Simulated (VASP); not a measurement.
Wanted: the native input for a VASP 6.6.1 run.

* Task: single point
* Functional: PBEsol
* Potentials or basis: VASP PAW PBE potentials, release 64 (Cm, Ag, Ge_d)
* Cutoff: 520 eV
* k mesh: 8 × 8 × 10
* Occupations: gaussian, width 0.05 eV
* Spin: collinear spin
* Starting moments: [7.48, 0.0, 0.0] μB
* Dipole correction: no
* Further INCAR settings: ALGO = Normal; EDIFF = 1e-06; NBANDS = 32

The structure of CmAgGe lies in POSCAR:

```
CmAgGe
1.0
    4.5327403740      0.0000000000      0.0000000000
   -2.2663701870      3.9254683127      0.0000000000
    0.0000000000      0.0000000000      3.4902211212
Cm Ag Ge
1 1 1
Direct
    0.0000000000      0.0000000000      0.0000000000
    0.6666666667      0.3333333333      0.5000000000
    0.3333333333      0.6666666667      0.5000000000
```

The input as run:

INCAR

```
  PREC = Accurate
  ENCUT = 520
  EDIFF = 1E-6
  ISMEAR = 0
  SIGMA = 0.05
  LREAL = F
  LASPH = T
  NELM = 150
  ALGO = Normal
  ISIF = 2
  LWAVE = F
  LCHARG = F
  ISPIN = 2
  MAGMOM = 7.48 0 0
  LORBIT = 11
  LMAXMIX = 6
  GGA = PS
  NBANDS = 32
```

KPOINTS

```
regular mesh
0
Gamma
  8 8 10
```

Potentials or basis: VASP PAW PBE potentials, release 64 (Cm, Ag, Ge_d).

Launch:

```bash
$ cat potpaw_PBE.64/Cm/POTCAR potpaw_PBE.64/Ag/POTCAR potpaw_PBE.64/Ge_d/POTCAR > POTCAR
$ mpirun -np 1 vasp_std > vasp.out
```

Results of the run:

* Pressure: -3.0 GPa
* Net moment: -0.65 μB per cell
* Site moments: Cm -0.57; Ag -0.01; Ge -0.00 μB
* Valence electrons inside the program's atomic spheres: Cm 16.32; Ag 9.99; Ge 12.34

Caveat: the magnetic or orbital state may not be the lowest; the cell stands under tension; a moment this small can come from the mesh or the smearing; the PAW data sets were made with another functional, which shifts forces and pressure a little.

Run time: 13 min on 1 thread of AMD EPYC 9R45 96-Core Processor (Zen 5), with other jobs on the host, peak memory 0.36 GiB.
